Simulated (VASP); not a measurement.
Input of a VASP 6.6.1 run:

File INCAR:

```
SYSTEM = Na
ALGO = Normal ; EDIFF = 1E-6
ENCUT = 400 ; GGA = PE
GGA_COMPAT = .False. ; ISIF = 2
ISMEAR = 0 ; ISPIN = 2
IVDW = 13 ; LASPH = .True.
LCHARG = .False. ; LORBIT = 11
LREAL = .False. ; LWAVE = .False.
MAGMOM = 0.5 ; NBANDS = 14
NELM = 200 ; NELMDL = -8
PREC = Accurate ; SIGMA = 0.005
```

The input KPOINTS:

```
k-points
0
Gamma
  1 1 1
  0 0 0
```

File POSCAR:

```
Na
1.0
   10.5000000000      0.0000000000      0.0000000000
    0.0000000000     11.0000000000      0.0000000000
    0.0000000000      0.0000000000     11.5000000000
Na
1
Direct
    0.5000000000      0.5045454500      0.5000000000
```

Potentials or basis: VASP PAW PBE potentials, release 64 (Na_pv).

Launch:

```bash
$ cat potpaw_PBE.64/Na_pv/POTCAR > POTCAR
$ mpirun -np 1 vasp_gam > vasp.out
```

Q: Predict the site moments.

A: Na +0.11 μB.

Q: Predict the gap between the frontier levels.

A: 1.63 eV.

The PBE+D4 single point behind this took 2.6 min of wall time on one MPI rank of Intel Xeon 8481C. The host was shared with other jobs.
